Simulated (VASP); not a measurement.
Cd2TeO:

```
O Te Cd
1.0
     2.00680    1.15862    6.98660
    -2.00680    1.15862    6.98660
     0.00000   -2.31725    6.98660
O Te Cd
1 1 2
Direct
  0.99888 0.99888 0.99888
  0.50654 0.50654 0.50654
  0.64298 0.64298 0.64298
  0.10160 0.10160 0.10160
```

Base run:

```yaml
Program: VASP 6.6.1
Functional: PBE
Potentials_or_basis: VASP PAW PBE potentials, release 64 (O, Te, Cd)
Cutoff: 600 eV
k_mesh: 6 × 6 × 6
Occupations: fermi-dirac, width 0.02 eV
Spin: no spin polarisation
```

Its results: band gap on the k mesh zero (bands 18 and 19 overlap by 0.38 eV); pressure 2.2 GPa; largest force 0.187 eV/Å.

The run is repeated on the same cell with these changes: functional from PBE to r2SCAN; cutoff from 600 eV to 660 eV. What comes out?

Band gap on the k mesh zero (bands 18 and 19 overlap by 0.39 eV); pressure 0.4 GPa; largest force 0.103 eV/Å.

Caveats: semilocal functionals underestimate gaps, so a narrow gap can read as zero; spin-orbit coupling is left out, which moves the levels of the heavy elements; the PAW data sets were made with another functional, which shifts forces and pressure a little (at least some runs).

Wall times with 4 atoms in the input: PBE single point, 2.1 min; r2SCAN single point, 9.1 min. They ran on one MPI rank of Intel Xeon 6975P-C (Granite Rapids). Launch command: `mpirun -np 1 vasp_std > vasp.out`. The times give a sense of scale, and aren't a controlled comparison. The hosts were shared with other jobs.
